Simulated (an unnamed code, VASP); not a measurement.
# Al2Cu: VASP beside the unnamed code

The input INCAR:

```
ALGO     = Fast           # electronic algorithm
EDIFF    = 1E-6           # SCF threshold, eV
ENCUT    = 520            # plane-wave cutoff, eV
GGA      = PE             # functional
ISIF     = 2              # what is computed and relaxed
ISMEAR   = 0              # smearing method
LASPH    = True           # aspherical terms in the spheres
LCHARG   = False          # write CHGCAR
LREAL    = False          # projectors in reciprocal space
LWAVE    = False          # write WAVECAR
NBANDS   = 26             # bands
NELM     = 60             # most SCF steps
PREC     = Accurate       # precision mode
SIGMA    = 0.15           # smearing width, eV
```

File KPOINTS:

```
k-points
0
Gamma
  10 10 10
```

The input POSCAR:

```
Al2Cu
1.0
   -3.0261521191      3.0261521191      2.4901000000
    3.0261521191     -3.0261521191      2.4901000000
    3.0261521191      3.0261521191     -2.4901000000
Al Cu
4 2
Direct
    0.1587211657      0.6587211657      0.8174423314
    0.6587211657      0.8412788343      0.5000000000
    0.8412788343      0.3412788343      0.1825576686
    0.3412788343      0.1587211657      0.5000000000
    0.7500000000      0.7500000000      0.0000000000
    0.2500000000      0.2500000000      0.0000000000
```

Input for the unnamed code:

```yaml
crystal:
  lattice:
    - [-3.0261521191, 3.0261521191, 2.4901]
    - [3.0261521191, -3.0261521191, 2.4901]
    - [3.0261521191, 3.0261521191, -2.4901]
  atoms:
    - { symbol: Al, position: [0.1587211657, 0.6587211657, 0.8174423314] }
    - { symbol: Al, position: [0.6587211657, 0.8412788343, 0.5] }
    - { symbol: Al, position: [0.8412788343, 0.3412788343, 0.1825576686] }
    - { symbol: Al, position: [0.3412788343, 0.1587211657, 0.5] }
    - { symbol: Cu, position: [0.75, 0.75, 0.0] }
    - { symbol: Cu, position: [0.25, 0.25, 0.0] }
basis:
  ecutwfc: 520.0
kpoints:
  mp_grid: { grid: [10, 10, 10] }
hamiltonian:
  xc: pbe
  pseudopotentials: { kind: paw, paw: { folder: soft_1 } }
scf:
  occupations: { method: gaussian, width: 0.15 }
output:
  forces: true
  stress: true
  eigenvalues: true
```

Alike in both runs: task single point; functional PBE; k mesh 10 × 10 × 10; occupations gaussian, width 0.15 eV; no spin polarisation.

|  | VASP | unnamed code |
| --- | --- | --- |
| version | VASP 6.6.1 | unnamed code |
| potentials or method | VASP PAW PBE potentials, release 64 (Al, Cu) | scalar-relativistic, plane waves, PAW |
| plane-wave cutoff (eV) | 520 | 520 |
| valence electrons in the cell | 34 | 50 |

The unnamed code gave:

- gap on the k mesh at the Fermi level (eV): none
- pressure (GPa): -1.8
- traceless stress, the component that is largest in VASP (GPa): -1.52
- rms of the force components (eV/Å): 0.025

**Question.** Which values does VASP return?

**Answer.** gap on the k mesh at the Fermi level (eV): none; pressure (GPa): -1.7; traceless stress, the component that is largest in VASP (GPa): -1.48; rms of the force components (eV/Å): 0.024.

Atom by atom the forces differ by 0.001 eV/Å (rms over components). A gap of «none» marks a metal or a gap that the smearing closes. The functional is the same, so the differences come from potentials, cutoffs and numerics. VASP's potentials hold 34 valence electrons a cell and the unnamed code's 50, so a difference there can come from the potentials and not from the codes.

Time and hardware:

|  | VASP | unnamed code |
| --- | --- | --- |
| wall time | not given | 3.4 s |
| run on | 1 core | 4 threads |
| processor | Intel Xeon 6975P-C (Granite Rapids) | Intel Xeon 6975P-C (Granite Rapids) |
| launch command | `mpirun -np 1 vasp_std > vasp.out` | `dft run input.yaml --threads 4 --pin off --max-ram 8192MiB --backend cpu --events-out ev --progress --plain --runs-dir out` |

Each run was timed once on a shared host, so it is rough. A run may also have computed things that aren't shown. The unnamed code was a development build. These times show the scale of the cost.
